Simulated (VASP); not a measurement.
Set up this calculation in VASP 6.6.1, as the native input.

| Item | Value |
| --- | --- |
| Task | single point |
| Functional | PBE |
| Potentials or basis | VASP PAW PBE potentials, release 64 (Mn_pv, V_sv, O) |
| Cutoff | 520 eV |
| k mesh | 6 × 4 × 3, shifted |
| Occupations | fermi-dirac, width 0.1 eV |
| Spin | collinear spin, ferromagnetic start |
| Starting moments | [4.5, 2.0, 2.0, 0.0, 0.0, 0.0, 0.0, 0.0] μB |
| Hubbard terms | Mn d U = 5.18 eV, V d U = 2.94 eV |
| Dipole correction | no |
| Further INCAR settings | ALGO = Normal; EDIFF = 1e-06; NBANDS = 48 |

The structure of MnV2O5 lies in POSCAR:

```
MnV2O5
1.0
   -0.0659150000      3.6218450000      0.0254590000
    4.6147190000     -1.8975250000     -0.0069020000
    2.5603520000     -0.0934960000     -6.2181480000
Mn V O
1 2 5
Direct
    0.0054760000      0.9976370000      0.9992370000
    0.8179610000      0.6208470000      0.6368980000
    0.1850420000      0.3721860000      0.3554900000
    0.6403310000      0.3151130000      0.8757930000
    0.3298970000      0.6836890000      0.1081140000
    0.9606670000      0.9438580000      0.6945410000
    0.6936070000      0.3945130000      0.4568430000
    0.3073970000      0.6031090000      0.5731040000
```

These files were run (other wordings do the same):

INCAR

```
  PREC = Accurate
  ENCUT = 520
  EDIFF = 1E-6
  ISMEAR = -1
  SIGMA = 0.1
  LREAL = F
  LASPH = T
  NELM = 150
  ALGO = Normal
  ISIF = 2
  LWAVE = F
  LCHARG = F
  ISPIN = 2
  MAGMOM = 4.5 2 2 0 0 0 0 0
  LORBIT = 11
  LMAXMIX = 4
  LDAU = T
  LDAUTYPE = 2
  LDAUL = 2 2 -1
  LDAUU = 5.18 2.94 0
  LDAUJ = 0 0 0
  LDAUPRINT = 1
  GGA = PE
  NBANDS = 48
```

KPOINTS

```
Automatic mesh
0
Gamma
  6 4 3
  0.5 0 0
```

Potentials or basis: VASP PAW PBE potentials, release 64 (Mn_pv, V_sv, O).

The run is started by

```console
$ cat potpaw_PBE.64/Mn_pv/POTCAR potpaw_PBE.64/V_sv/POTCAR potpaw_PBE.64/O/POTCAR > POTCAR
$ mpirun -np 1 vasp_std > vasp.out
```

Results of the run:

| Quantity | Value |
| --- | --- |
| Pressure | 5.6 GPa |
| Largest force | 3.407 eV/Å |
| Band gap on the k mesh | 0.65 eV |
| Net moment | 4.99 μB per cell |
| Site moments | Mn +4.68; V +0.12, -0.24; O -0.01, -0.00, +0.00, +0.01, +0.02 μB |
| Valence electrons inside the program's atomic spheres | Mn 11.18; V 11.96, 11.47; O 5.02, 5.01, 5.04, 5.08, 5.07 |

Caveat: the stress differs along the axes, from 2 to 9 GPa; semilocal functionals underestimate gaps, and a narrow one can read as zero; a shifted mesh leaves out Γ, where band edges can lie; a cell with one magnetic atom can't hold antiferromagnetic order, which such compounds often take; forces of over 1 eV/Å act on the atoms, so gaps and moduli don't describe the material at rest.

Run time: 41 min on 1 thread of Intel(R) Xeon(R) Platinum 8259CL CPU @ 2.50GHz (Skylake/Cascade Lake), with other jobs on the host, peak memory 0.46 GiB.
